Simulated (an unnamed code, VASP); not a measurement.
# One calculation of Ir, two programs

Contents of INCAR:

```
SYSTEM = Ir
  PREC = Accurate
  ENCUT = 500
  EDIFF = 1E-6
  ISMEAR = 0
  SIGMA = 0.1
  LREAL = .FALSE.
  LASPH = .TRUE.
  NELM = 120
  ALGO = Normal
  ISIF = 2
  LWAVE = .FALSE.
  LCHARG = .TRUE.
  GGA = CA
  LELF = .TRUE.
  LVHAR = .TRUE.
  NBANDS = 10
  GGA_COMPAT = .FALSE.
```

File KPOINTS:

```
Automatic mesh
0
G
  8 8 8
  0 0 0
```

The input POSCAR:

```
Ir
1.0
    0.0000000000      1.9269646700      1.9269646700
    1.9269646700      0.0000000000      1.9269646700
    1.9269646700      1.9269646700      0.0000000000
Ir
1
Direct
    0.0000000000      0.0000000000      0.0000000000
```

Input for the unnamed code:

```yaml
crystal:
  lattice:
    - [0.0, 1.92696467, 1.92696467]
    - [1.92696467, 0.0, 1.92696467]
    - [1.92696467, 1.92696467, 0.0]
  atoms:
    - { symbol: Ir, position: [0.0, 0.0, 0.0] }
basis:
  ecutwfc: 420
kpoints:
  mp_grid: { grid: [8, 8, 8] }
hamiltonian:
  xc: lda
  pseudopotentials: { kind: paw, paw: { folder: soft_1 } }
scf:
  occupations: { method: gaussian, width: 0.1 }
output:
  forces: true
  stress: true
  eigenvalues: true
```

Alike in both runs: task single point; functional LDA; k mesh 8 × 8 × 8; occupations gaussian, width 0.1 eV; no spin polarisation.

```csv
,VASP,unnamed code
version,VASP 6.6.1,unnamed code
potentials or method,"VASP PAW LDA potentials, release 64 (Ir)","scalar-relativistic, plane waves, PAW"
plane-wave cutoff (eV),500,420
valence electrons in the cell,9,17
```

```csv
,VASP,unnamed code,unnamed code less VASP
gap on the k mesh at the Fermi level (eV),none,none,-
pressure (GPa),-8.9,-11.1,-2.20
```

The unnamed code warns that its potentials were made for another functional, while VASP's fit it. LDA's correlation is that of Perdew and Zunger in VASP and of Perdew and Wang (1992) in the unnamed code. A gap of «none» marks a metal or a gap that the smearing closes. VASP's potentials hold 9 valence electrons a cell and the unnamed code's 17, so a difference there can come from the potentials and not from the codes.

Spin-orbit coupling is off throughout.

Cost of the runs:

- unnamed code: 0.48 s of wall time on 2 threads of an Intel Xeon at 2.3 GHz, started by `dft run input.yaml --threads 2 --pin off --max-ram 6144MiB --backend cpu --events-out ev --progress --plain --runs-dir out`.

Each run was timed once on a host shared with other jobs, which can slow it. A run may also have computed things that aren't shown. The unnamed code was a development build. These times show the scale of the cost.
